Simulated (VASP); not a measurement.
# MnO (Fm-3m) in VASP: settings compared, part 3 of 3

VASP 6.6.1. The steps go on from the part before.

**6. Single point, PBE, collinear spin, ferromagnetic start**

Input file INCAR:

```
PREC     = Accurate       # precision mode
ENCUT    = 520            # plane-wave cutoff, eV
EDIFF    = 1E-7           # SCF threshold, eV
ISMEAR   = -1             # smearing method
SIGMA    = 0.05           # smearing width, eV
LREAL    = F              # projectors in reciprocal space
LASPH    = T              # aspherical terms in the spheres
NELM     = 150            # most SCF steps
ALGO     = Normal         # electronic algorithm
ISIF     = 2              # what is computed and relaxed
LWAVE    = F              # write WAVECAR
LCHARG   = F              # write CHGCAR
ISPIN    = 2              # spin polarisation
MAGMOM   = 3 0            # initial moments
LORBIT   = 11             # projections on sites
NUPDOWN  = 3.0            # fixed moment
LMAXMIX  = 4              # l up to which the mixer works
GGA      = PE             # functional
NBANDS   = 20             # bands
```

Input file KPOINTS:

```
Automatic mesh
0
Gamma
  10 10 10
```

Input file POSCAR:

```
MnO
1.0
    0.0000000000      2.2239077028      2.2239077028
    2.2239077028      0.0000000000      2.2239077028
    2.2239077028      2.2239077028      0.0000000000
Mn O
1 1
Direct
    0.0000000000      0.0000000000      0.0000000000
    0.5000000000      0.5000000000      0.5000000000
```

Potentials or basis: VASP PAW PBE potentials, release 64 (Mn_pv, O).

Run with:

```
cat potpaw_PBE.64/Mn_pv/POTCAR potpaw_PBE.64/O/POTCAR > POTCAR
mpirun -np 1 vasp_std > vasp.out
```

OUTCAR:

```text
PREC = Accurate
   ENCUT = 520
   EDIFF = 1E-7
   ISMEAR = -1
   LREAL = F
   LASPH = T
   NELM = 150
   ISIF = 2
   ISPIN = 2
   LORBIT = 11
   NUPDOWN = 3.0
   GGA = PE

 ion  position               nearest neighbor table
   1  0.000  0.000  0.000-   2 2.22   2 2.22   2 2.22   2 2.22   2 2.22   2 2.22
   2  0.500  0.500  0.500-   1 2.22   1 2.22   1 2.22   1 2.22   1 2.22   1 2.22

  LATTYP: Found a face centered cubic cell.
 ALAT       =     4.4478154056

  Lattice vectors:

 A1 = (   0.0000000000,   2.2239077028,   2.2239077028)
 A2 = (   2.2239077028,   0.0000000000,   2.2239077028)
 A3 = (   2.2239077028,   2.2239077028,   0.0000000000)

Analysis of symmetry for initial positions (statically):
=====================================================================
 Subroutine PRICEL returns:
 Original cell was already a primitive cell.

 Routine SETGRP: Setting up the symmetry group for a
 face centered cubic supercell.

 Subroutine GETGRP returns: Found 48 space group operations
 (whereof 48 operations were pure point group operations)
 out of a pool of 48 trial point group operations.

The static configuration has the point symmetry O_h .

Analysis of symmetry for dynamics (positions and initial velocities):
=====================================================================
 Subroutine PRICEL returns:
 Original cell was already a primitive cell.

 Routine SETGRP: Setting up the symmetry group for a
 face centered cubic supercell.

 Subroutine GETGRP returns: Found 48 space group operations
 (whereof 48 operations were pure point group operations)
 out of a pool of 48 trial point group operations.

The dynamic configuration has the point symmetry O_h .

Analysis of structural, dynamic, and magnetic symmetry:
=====================================================================
 Subroutine PRICEL returns:
[... 149 lines left out ...]
  ---------------------------------------------------
  ext. energy  EPLUGINS =         0.00000000
  ---------------------------------------------------
  free energy    TOTEN  =       -15.62031245 eV

  energy without entropy =      -15.60472036  energy(sigma->0) =      -15.61251641

 E-fermi :   7.9820     XC(G=0): -11.9640

 val. band max:        7.9682167003   @ k =   0.0000   0.0000   0.0000
 cond. band min:       6.6718561201   @ k =  -0.4000   0.4000   0.1000
 fundamental gap:     -1.2963605802
 Fermi energy:         6.6389171533

 spin component 1

 k-point     1 :       0.0000    0.0000    0.0000
  band No.  band energies     occupation
      1     -42.4339      1.00000
      2     -42.4339      1.00000
      3     -42.4339      1.00000
      4     -13.0123      1.00000
      5       3.4505      1.00000
      6       3.4505      1.00000
[... 541 lines left out ...]
     19      32.2624      0.00000
     20      34.1894      0.00000

 [... further k-points ...]

 spin component 2

 k-point     1 :       0.0000    0.0000    0.0000
  band No.  band energies     occupation
      1     -39.2712      1.00000
      2     -39.2712      1.00000
      3     -39.2712      1.00000
      4     -12.9969      1.00000
      5       3.4249      1.00000
      6       3.4249      1.00000
[... 541 lines left out ...]
     19      32.8160      0.00000
     20      34.6349      0.00000

 [... further k-points ...]

------------------------ aborting loop because EDIFF is reached ----------------------------------------

  FORCE on cell =-STRESS in cart. coord.  units (eV):
  Direction    XX          YY          ZZ          XY          YZ          ZX
  --------------------------------------------------------------------------------------
  -------------------------------------------------------------------------------------
  Total       -3.1936725     -3.1936725     -3.1936725      0.0000000      0.0000000     -0.0000000
  in kB     -232.6058826   -232.6058826   -232.6058826      0.0000000      0.0000000     -0.0000000
  external PRESSURE =    -232.6058826 kB  Pullay stress =       0.0000000 kB

 VOLUME and BASIS-vectors are now :
 -----------------------------------------------------------------------------
  energy-cutoff  :      520.00
  volume of cell :       22.00
      direct lattice vectors                 reciprocal lattice vectors
     0.000000000  2.223907703  2.223907703    -0.224829474  0.224829474  0.224829474
     2.223907703  0.000000000  2.223907703     0.224829474 -0.224829474  0.224829474
     2.223907703  2.223907703  0.000000000     0.224829474  0.224829474 -0.224829474

 POSITION                                       TOTAL-FORCE (eV/Angst)
 -----------------------------------------------------------------------------------
      0.00000      0.00000      0.00000        -0.000000      0.000000      0.000000
      2.22391      2.22391      2.22391         0.000000     -0.000000     -0.000000
 -----------------------------------------------------------------------------------
    total drift:                                0.000000     -0.000000     -0.000000

  FREE ENERGIE OF THE ION-ELECTRON SYSTEM (eV)
  ---------------------------------------------------
  free  energy   TOTEN  =       -15.6203124486 eV

  energy  without entropy=      -15.6047203641  energy(sigma->0) =      -15.61251641

 total charge

# of ion       s       p       d       tot
------------------------------------------
    1        0.189   6.155   5.042  11.386
    2        1.562   3.357   0.000   4.919
--------------------------------------------------
tot          1.751   9.512   5.042  16.305

 magnetization (x)

# of ion       s       p       d       tot
------------------------------------------
    1        0.021   0.012   2.915   2.948
    2        0.016  -0.041   0.000  -0.025
--------------------------------------------------
tot          0.037  -0.029   2.915   2.923
```

OSZICAR:

```text
N       E                     dE             d eps       ncg     rms          rms(c)
DAV:   1     0.171577031522E+03    0.17158E+03   -0.10631E+04  3792   0.115E+03
DAV:   2    -0.974932360056E+01   -0.18133E+03   -0.17003E+03  3876   0.330E+02
DAV:   3    -0.180987475458E+02   -0.83494E+01   -0.82410E+01  4260   0.757E+01
DAV:   4    -0.181622523241E+02   -0.63505E-01   -0.63482E-01  4280   0.683E+00
DAV:   5    -0.181628152560E+02   -0.56293E-03   -0.56292E-03  4204   0.642E-01    0.135E+01
DAV:   6    -0.169407950483E+02    0.12220E+01   -0.12378E+01  4944   0.404E+01    0.147E+01
DAV:   7    -0.156402166294E+02    0.13006E+01   -0.32355E+00  4372   0.269E+01    0.565E+00
DAV:   8    -0.156253741613E+02    0.14842E-01   -0.26724E-01  4180   0.360E+00    0.315E+00
DAV:   9    -0.156292717924E+02   -0.38976E-02   -0.36131E-02  5428   0.217E+00    0.748E-01
DAV:  10    -0.156200217696E+02    0.92500E-02   -0.16712E-02  4364   0.176E+00    0.127E-01
DAV:  11    -0.156202869635E+02   -0.26519E-03   -0.15834E-03  4196   0.273E-01    0.757E-02
DAV:  12    -0.156203100614E+02   -0.23098E-04   -0.32464E-05  4260   0.481E-02    0.407E-02
DAV:  13    -0.156203093404E+02    0.72095E-06   -0.27283E-05  4204   0.331E-02    0.195E-02
DAV:  14    -0.156203122842E+02   -0.29437E-05   -0.20552E-06  4636   0.162E-02    0.402E-03
DAV:  15    -0.156203123908E+02   -0.10668E-06   -0.25390E-07  4116   0.414E-03    0.227E-03
DAV:  16    -0.156203124486E+02   -0.57733E-07   -0.96757E-08  3092   0.244E-03
   1 F= -.15620312E+02 E0= -.15612516E+02  d E =-.155921E-01  mag=     3.0000
```

Wall time 26 s (1 thread of AMD EPYC 9R45 (Zen 5), shared host); peak memory 0.13 GiB.

What came out:

```
Free energy                                           : -15.6203 eV
Pressure                                              : -23.3 GPa
Net moment                                            : 3.00 μB per cell
Site moments                                          : Mn +2.95; O -0.03 μB
Valence electrons inside the program's atomic spheres : Mn 11.39; O 4.92
```

Caveat: the total moment is fixed, so each spin has its own Fermi level; a cell with one magnetic atom can't hold antiferromagnetic order, which such compounds often take.

**7. The runs side by side**

| task | level | potentials or basis | fixed moment (μB) | cell | k mesh | cutoff (eV) | second run | pressure (GPa) | moment (μB) |
| --- | --- | --- | --- | --- | --- | --- | --- | --- | --- |
| relaxation of cell and atoms | r2SCAN | VASP PAW PBE potentials, release 64 (Mn_pv, O) | - | relaxed from a = 3.145 Å, angles 60.0°, 2 atoms | 7 × 7 × 7 | 660 | - | 0.1 | 5.00 |
| single point | RPBE+D4 | VASP PAW PBE potentials, release 64 (Mn_sv, O) | - | a = 3.103 Å, angles 60.0°, 2 atoms | 10 × 10 × 10 | 600 | valence_matched | 2.3 | 4.76 |
| single point | PBE | VASP PAW PBE potentials, release 64 (Mn_pv, O) | 1.0 | a = 3.145 Å, angles 60.0°, 2 atoms | 10 × 10 × 10 | 520 | - | -25.0 | 1.00 |
| single point | PBE | VASP PAW PBE potentials, release 64 (Mn_pv, O) | 2.0 | a = 3.145 Å, angles 60.0°, 2 atoms | 10 × 10 × 10 | 520 | - | -29.4 | 2.00 |
| single point | PBE | VASP PAW PBE potentials, release 64 (Mn_pv, O) | 3.0 | a = 3.145 Å, angles 60.0°, 2 atoms | 10 × 10 × 10 | 520 | - | -23.3 | 3.00 |

Alike in all rows: spin collinear, ferromagnetic start; smearing fermi-dirac 0.05 eV.

Caveats: a cell with one magnetic atom can't hold antiferromagnetic order, which such compounds often take; the total moment is fixed, so each spin has its own Fermi level (some runs); the PAW data sets were made with another functional, which shifts forces and pressure a little (some runs); semilocal functionals often make such compounds metallic where correlation or magnetic order opens a gap, which also shifts bond lengths (some runs); the relaxation stopped at its first step, so nothing moved (some runs); pairwise dispersion overbinds metals, which lowers pressure and volume (some runs).

Total energies depend on the potentials used, so only differences within one code and one set of settings carry meaning.
